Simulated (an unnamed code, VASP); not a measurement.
CuGe2: VASP beside the unnamed code

```
CELL_PARAMETERS angstrom
-1.43429 1.43429 6.14870
1.43429 -1.43429 6.14870
1.43429 1.43429 -6.14870
ATOMIC_POSITIONS crystal
Cu 0.00000 0.00000 0.00000
Ge 0.35779 0.35779 0.00000
Ge 0.64221 0.64221 0.00000
```

Alike in both runs: functional PBE; k mesh 10 × 10 × 10; occupations gaussian, width 0.1 eV; no spin polarisation.

The unnamed code relaxed the structure, and its values are those at the end. VASP's run is a single point on that final structure, the one shown.

|  | VASP | unnamed code |
| --- | --- | --- |
| version | VASP 6.6.1 | unnamed code |
| potentials or method | VASP PAW PBE potentials, release 64 (Cu, Ge_d) | scalar-relativistic, plane waves, PAW |
| plane-wave cutoff (eV) | 520 | 420 |
| valence electrons in the cell | 39 | 47 |

```tsv
	VASP	unnamed code	unnamed code less VASP
gap on the k mesh at the Fermi level (eV)	none	none	-
pressure (GPa)	0.3	0.2	-0.16
rms of the force components (eV/Å)	0.015	0.004	-0.0110
```

A gap of «none» marks a metal or a gap that the smearing closes. VASP's potentials hold 39 valence electrons a cell and the unnamed code's 47, so a difference there can come from the potentials and not from the codes.
